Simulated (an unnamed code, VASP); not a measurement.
## TaBr4F in VASP and in the unnamed code

```
Ta Br F
1.0
     0.00000    4.41387    4.41387
     4.41387    0.00000    4.41387
     4.41387    4.41387    0.00000
Ta Br F
1 4 1
Direct
  0.00000 0.00000 0.00000
  0.61900 0.12700 0.12700
  0.12700 0.12700 0.12700
  0.12700 0.61900 0.12700
  0.12700 0.12700 0.61900
  0.50000 0.50000 0.50000
```

Change from the starting cell: species swapped into the RbClO4 type (F-43m, No. 216).

Alike in both runs: task relaxation of cell and atoms; functional PBE; k mesh 4 × 4 × 4; occupations gaussian, width 0.1 eV; no spin polarisation.

|  | VASP | unnamed code |
| --- | --- | --- |
| version | VASP 6.6.1 | unnamed code |
| potentials or method | VASP PAW PBE potentials, release 64 (Ta_pv, Br, F), cutoff 600 eV | scalar-relativistic, plane waves, PAW |
| valence electrons in the cell | 46 | 48 |

```csv
,VASP,unnamed code,unnamed code less VASP
"gap on the k mesh at the Fermi level, each at its own relaxed structure (eV)",0.16,0.16,+0.002
relaxed volume (Å³/atom),48.54,50.60,+2.058
relaxed cell length with the largest relative difference (Å),7.440,7.544,+0.1037
```

VASP's potentials hold 46 valence electrons a cell and the unnamed code's 48, so a difference there can come from the potentials and not from the codes.

Neither program's run includes spin-orbit coupling. Noted on VASP's run: the volume moved by over 15 %.

Run times:

|  | VASP | unnamed code |
| --- | --- | --- |
| wall time | not given | 144 s |
| run on | 1 core | 1 thread |
| processor | Intel Xeon 6975P-C (Granite Rapids) | Intel Xeon at 2.5 GHz (Skylake/Cascade Lake) |
| launch command | `mpirun -np 1 vasp_std > vasp.out` | `dft run input.yaml --threads 1 --pin off --max-ram 2560MiB --backend cpu --events-out ev --progress --plain --runs-dir out` |

Each time is that of a single run on a host shared with other jobs, which can slow it. The unnamed code's time covers its whole relaxation, of 11 steps. The unnamed code was a development build. These times show the scale of the cost.
